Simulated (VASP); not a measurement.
# RaS (Pm-3m) in VASP: settings compared, part 2 of 2

VASP 6.6.1.

**3. Single point, r2SCAN (29.37 Å³/atom)**

This run uses another cell than the first one, of 29.37 Å³/atom.

Input file POSCAR:

```
RaS
1.0
    3.8874801232      0.0000000000      0.0000000000
    0.0000000000      3.8874801232      0.0000000000
    0.0000000000      0.0000000000      3.8874801232
Ra S
1 1
Direct
    0.0000000000      0.0000000000      0.0000000000
    0.5000000000      0.5000000000      0.5000000000
```

Input file INCAR.step1:

```
SYSTEM = RaS
PREC = Accurate ; ENCUT = 550
ISMEAR = 0 ; SIGMA = 0.05
LREAL = .False. ; LASPH = .True.
NELM = 120 ; NBANDS = 15
GGA = PE ; ALGO = Normal
EDIFF = 1E-5 ; LWAVE = .True.
LCHARG = .False. ; GGA_COMPAT = .False.
```

Input file INCAR.step2:

```
SYSTEM = RaS
PREC = Accurate ; ENCUT = 550
EDIFF = 1E-6 ; ISMEAR = 0
SIGMA = 0.05 ; LREAL = .False.
LASPH = .True. ; NELM = 120
ALGO = Normal ; ISIF = 2
LWAVE = .False. ; LCHARG = .True.
METAGGA = R2SCAN ; LMIXTAU = .True.
LELF = .True. ; LVHAR = .True.
NBANDS = 15 ; ISTART = 1
GGA_COMPAT = .False.
```

Input file KPOINTS:

```
regular mesh
0
Gamma
  6 6 6
  0 0 0
```

Potentials or basis: VASP PAW PBE potentials, release 64 (Ra_sv, S).

Started as:

```
cat potpaw_PBE.64/Ra_sv/POTCAR potpaw_PBE.64/S/POTCAR > POTCAR
cp INCAR.step1 INCAR
mpirun -np 1 vasp_std > vasp.out
cp INCAR.step2 INCAR
mpirun -np 1 vasp_std > vasp.out
```

OUTCAR:

```text
SYSTEM = RaS
   PREC = Accurate
   ENCUT = 550
   EDIFF = 1E-6
   ISMEAR = 0
   LREAL = .False.
   LASPH = .True.
   NELM = 120
   ISIF = 2
   METAGGA = R2SCAN
   ISTART = 1

 ion  position               nearest neighbor table
   1  0.000  0.000  0.000-
   2  0.500  0.500  0.500-

  LATTYP: Found a simple cubic cell.
 ALAT       =     3.8874801232

  Lattice vectors:

 A1 = (   3.8874801232,   0.0000000000,   0.0000000000)
 A2 = (   0.0000000000,   3.8874801232,   0.0000000000)
 A3 = (   0.0000000000,   0.0000000000,   3.8874801232)

Analysis of symmetry for initial positions (statically):
=====================================================================
 Subroutine PRICEL returns:
 Original cell was already a primitive cell.

 Routine SETGRP: Setting up the symmetry group for a
 simple cubic supercell.

 Subroutine GETGRP returns: Found 48 space group operations
 (whereof 48 operations were pure point group operations)
 out of a pool of 48 trial point group operations.

The static configuration has the point symmetry O_h .

Analysis of symmetry for dynamics (positions and initial velocities):
=====================================================================
 Subroutine PRICEL returns:
 Original cell was already a primitive cell.

 Routine SETGRP: Setting up the symmetry group for a
 simple cubic supercell.

 Subroutine GETGRP returns: Found 48 space group operations
 (whereof 48 operations were pure point group operations)
 out of a pool of 48 trial point group operations.

The dynamic configuration has the point symmetry O_h .

 Subroutine INISYM returns: Found 48 space group operations
 (whereof 48 operations are pure point group operations),
 and found     1 'primitive' translations

----------------------------------------------------------------------------------------

                                     Primitive cell

  volume of cell :      58.7496

[... 111 lines left out ...]
   IVDW    =     0    specifies the selected vdW correction
   LEPSILON=     F    determine dielectric tensor
   LRPA    =     F    only Hartree local field effects (RPA)
 non-spin polarized calculation
 Gauss-broadening in eV      SIGMA  =   0.05
  energy-cutoff  :      550.00
  volume of cell :       58.75
 maximum number of plane-waves:      1750
 NGX is ok and might be reduce to    30
   NGX = 15   NGY = 15   NGZ = 15

 number of electron      15.9999999 magnetization

 Free energy of the ion-electron system (eV)
  ---------------------------------------------------
  ext. energy  EPLUGINS =         0.00000000
  ---------------------------------------------------
  free energy    TOTEN  =       -76.67291102 eV

  energy without entropy =      -76.67291102  energy(sigma->0) =      -76.67291102

 E-fermi :   4.2747     XC(G=0): -10.1409

 val. band max:        4.0032356928   @ k =   0.0000   0.0000   0.0000
 cond. band min:       6.2556648783   @ k =   0.0000   0.0000   0.0000
 fundamental gap:      2.2524291854
 Fermi energy:         4.2747053735

 k-point     1 :       0.0000    0.0000    0.0000
  band No.  band energies     occupation
      1     -25.5386      2.00000
      2      -7.4014      2.00000
      3      -6.4423      2.00000
      4      -6.4423      2.00000
      5      -6.4423      2.00000
      6       4.0032      2.00000
      7       4.0032      2.00000
      8       4.0032      2.00000
      9       6.2557      0.00000
     10       6.2557      0.00000
     11       8.1216      0.00000
     12      12.3385      0.00000
     13      12.3385      0.00000
     14      12.3385      0.00000
[... 329 lines left out ...]
      2      -7.2822      2.00000
      3      -7.2822      2.00000
      4      -7.2822      2.00000
      5      -6.6362      2.00000
      6       1.3713      2.00000
      7       1.3713      2.00000
      8       1.3713      2.00000
      9      12.8336      0.00000
     10      12.8336      0.00000
     11      12.8336      0.00000
     12      12.9083      0.00000
     13      12.9083      0.00000
     14      12.9083      0.00000
     15      14.9044      0.00000

------------------------ aborting loop because EDIFF is reached ----------------------------------------

  FORCE on cell =-STRESS in cart. coord.  units (eV):
  Direction    XX          YY          ZZ          XY          YZ          ZX
  --------------------------------------------------------------------------------------
  -------------------------------------------------------------------------------------
  Total        0.7436853      0.7436853      0.7436853     -0.0000000     -0.0000000      0.0000000
  in kB       20.2812733     20.2812733     20.2812733     -0.0000000     -0.0000000      0.0000000
  external PRESSURE =      20.2812733 kB  Pullay stress =       0.0000000 kB

 VOLUME and BASIS-vectors are now :
 -----------------------------------------------------------------------------
  energy-cutoff  :      550.00
  volume of cell :       58.75
      direct lattice vectors                 reciprocal lattice vectors
     3.887480123  0.000000000  0.000000000     0.257236042  0.000000000  0.000000000
     0.000000000  3.887480123  0.000000000     0.000000000  0.257236042  0.000000000
     0.000000000  0.000000000  3.887480123     0.000000000  0.000000000  0.257236042

 POSITION                                       TOTAL-FORCE (eV/Angst)
 -----------------------------------------------------------------------------------
      0.00000      0.00000      0.00000         0.000000      0.000000      0.000000
      1.94374      1.94374      1.94374         0.000000      0.000000      0.000000
 -----------------------------------------------------------------------------------
    total drift:                                0.000000     -0.000000     -0.000000

  FREE ENERGIE OF THE ION-ELECTRON SYSTEM (eV)
  ---------------------------------------------------
  free  energy   TOTEN  =       -76.6729110190 eV

  energy  without entropy=      -76.6729110190  energy(sigma->0) =      -76.67291102
```

OUTCAR.step1:

```text
SYSTEM = RaS
   PREC = Accurate
   ENCUT = 550
   ISMEAR = 0
   LREAL = .False.
   LASPH = .True.
[... 575 lines left out ...]
      0.00000      0.00000      0.00000         0.000000      0.000000      0.000000
      1.94374      1.94374      1.94374         0.000000      0.000000      0.000000
 -----------------------------------------------------------------------------------
    total drift:                                0.000000     -0.000000     -0.000000

  FREE ENERGIE OF THE ION-ELECTRON SYSTEM (eV)
  ---------------------------------------------------
  free  energy   TOTEN  =        -8.9782436386 eV

  energy  without entropy=       -8.9782436386  energy(sigma->0) =       -8.97824364
```

OSZICAR.step1:

```text
N       E                     dE             d eps       ncg     rms          rms(c)
DAV:   1     0.114655473581E+03    0.11466E+03   -0.65763E+03   600   0.980E+02
DAV:   2    -0.164438069939E+00   -0.11482E+03   -0.10658E+03   752   0.202E+02
DAV:   3    -0.929550834684E+01   -0.91311E+01   -0.89808E+01   874   0.641E+01
DAV:   4    -0.953330723664E+01   -0.23780E+00   -0.23748E+00   903   0.116E+01
DAV:   5    -0.954118057572E+01   -0.78733E-02   -0.78729E-02   927   0.168E+00    0.965E+00
DAV:   6    -0.899894367687E+01    0.54224E+00   -0.79130E-01   747   0.491E+00    0.673E+00
DAV:   7    -0.897625442058E+01    0.22689E-01   -0.32863E-01   796   0.314E+00    0.525E+00
DAV:   8    -0.897788949260E+01   -0.16351E-02   -0.45665E-02   787   0.127E+00    0.138E+00
DAV:   9    -0.897828247561E+01   -0.39298E-03   -0.16391E-03   899   0.293E-01    0.297E-01
DAV:  10    -0.897820554840E+01    0.76927E-04   -0.21408E-04   827   0.987E-02    0.258E-01
DAV:  11    -0.897824363848E+01   -0.38090E-04   -0.17058E-04   782   0.850E-02    0.135E-01
DAV:  12    -0.897824363863E+01   -0.14938E-09   -0.11353E-05   715   0.267E-02
   1 F= -.89782436E+01 E0= -.89782436E+01  d E =-.807104E-11
```

Run time: 45 s. Hardware: 1 thread of Intel Xeon Platinum 8488C (Sapphire Rapids), shared host; peak memory 0.18 GiB.

What came out:

| Item | Value |
| --- | --- |
| Free energy | -76.6729 eV |
| Pressure | 2.0 GPa |
| Band gap on the k mesh | 2.25 eV |

Levels at points of the mesh, in eV from the valence-band top:
```csv
k point,band 4,band 5,band 6,band 7,band 8,band 9,band 10,band 11,band 12,band 13
"(0.00, 0.00, 0.00)",-10.45,-10.45,0.00,0.00,0.00,2.25,2.25,4.12,8.34,8.34
"(0.50, 0.00, 0.00)",-10.25,-9.43,-2.85,-0.63,-0.63,3.48,5.85,7.10,8.38,8.73
"(0.50, 0.50, 0.00)",-10.99,-10.12,-1.02,-1.02,-0.11,2.88,4.32,5.57,5.57,9.22
"(0.50, 0.50, 0.50)",-11.29,-10.64,-2.63,-2.63,-2.63,8.83,8.83,8.83,8.91,8.91
```

Caveat: the PAW data sets were made with another functional, which shifts forces and pressure a little; spin-orbit coupling is left out, which moves the levels of the heavy elements. A k mesh can miss the band edges.
